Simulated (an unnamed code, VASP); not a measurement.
# One calculation of AlN, two programs

Contents of INCAR:

```
ALGO     = Normal         # electronic algorithm
EDIFF    = 1E-6           # SCF threshold, eV
ENCUT    = 520            # plane-wave cutoff, eV
GGA      = PE             # functional
ISIF     = 2              # what is computed and relaxed
ISMEAR   = 0              # smearing method
LASPH    = True           # aspherical terms in the spheres
LCHARG   = False          # write CHGCAR
LREAL    = False          # projectors in reciprocal space
LWAVE    = False          # write WAVECAR
NBANDS   = 36             # bands
NELM     = 80             # most SCF steps
PREC     = Accurate       # precision mode
SIGMA    = 0.05           # smearing width, eV
```

Contents of KPOINTS:

```
k-points
0
Gamma
  5 7 3
```

The input POSCAR:

```
AlN
1.0
    4.4031742006      0.0000000000      0.0000000000
    0.0000000000      2.2015871003     -2.2015871003
    0.0000000000      6.4986952837      6.4986952837
Al N
6 6
Direct
    0.0000000000      0.0000000000      0.2540633425
    0.5000000000      0.5000000000      0.4234501967
    0.0000000000      0.0000000000      0.5928370508
    0.5000000000      0.5000000000      0.7622239050
    0.0000000000      0.0000000000      0.9316107591
    0.5000000000      0.5000000000      0.0846764884
    0.7500000000      0.0000000000      0.4234501967
    0.2500000000      0.5000000000      0.5928370508
    0.7500000000      0.0000000000      0.7622239050
    0.2500000000      0.5000000000      0.9316107591
    0.7500000000      0.0000000000      0.0846764884
    0.2500000000      0.5000000000      0.2540633425
```

Input for the unnamed code:

```yaml
crystal:
  lattice:
    - [4.4031742006, 0.0, 0.0]
    - [0.0, 2.2015871003, -2.2015871003]
    - [0.0, 6.4986952837, 6.4986952837]
  atoms:
    - { symbol: Al, position: [0.0, 0.0, 0.2540633425] }
    - { symbol: Al, position: [0.5, 0.5, 0.4234501967] }
    - { symbol: Al, position: [0.0, 0.0, 0.5928370508] }
    - { symbol: Al, position: [0.5, 0.5, 0.762223905] }
    - { symbol: Al, position: [0.0, 0.0, 0.9316107591] }
    - { symbol: Al, position: [0.5, 0.5, 0.0846764884] }
    - { symbol: "N", position: [0.75, 0.0, 0.4234501967] }
    - { symbol: "N", position: [0.25, 0.5, 0.5928370508] }
    - { symbol: "N", position: [0.75, 0.0, 0.762223905] }
    - { symbol: "N", position: [0.25, 0.5, 0.9316107591] }
    - { symbol: "N", position: [0.75, 0.0, 0.0846764884] }
    - { symbol: "N", position: [0.25, 0.5, 0.2540633425] }
basis:
  ecutwfc: 420
kpoints:
  mp_grid: { grid: [5, 7, 3] }
hamiltonian:
  xc: pbe
scf:
  occupations: { method: gaussian, width: 0.05 }
output:
  forces: true
  stress: true
  eigenvalues: true
```

Alike in both runs: task single point; functional PBE; k mesh 5 × 7 × 3; occupations gaussian, width 0.05 eV; no spin polarisation.

|  | VASP | unnamed code |
| --- | --- | --- |
| version | VASP 6.6.1 | unnamed code |
| potentials or method | VASP PAW PBE potentials, release 64 (Al, N) | scalar-relativistic, plane waves, PAW |
| plane-wave cutoff (eV) | 520 | 420 |
| valence electrons in the cell | 48 | 48 |

```tsv
	VASP	unnamed code	unnamed code less VASP
gap on the k mesh at the Fermi level (eV)	3.26	3.27	+0.008
least direct gap on the mesh (eV)	3.26	3.27	+0.008
pressure (GPa)	3.6	3.9	+0.27
traceless stress, the component that is largest in VASP (GPa)	4.21	4.18	-0.036
rms of the force components (eV/Å)	0.581	0.577	-0.0038
```

Atom by atom the forces differ by 0.004 eV/Å (rms over components). The functional is the same, so the differences come from potentials, cutoffs and numerics.

Run times:

- unnamed code: 4 s of wall time on 2 threads of an Arm Neoverse V2, started by `dft run input.yaml --threads 2 --pin off --max-ram 5120MiB --backend cpu --events-out ev --progress --plain --runs-dir out`.

Each time is that of a single run on a shared host, so it is rough. A run may also have computed things that aren't shown. The unnamed code was a development build. These times show the scale of the cost.
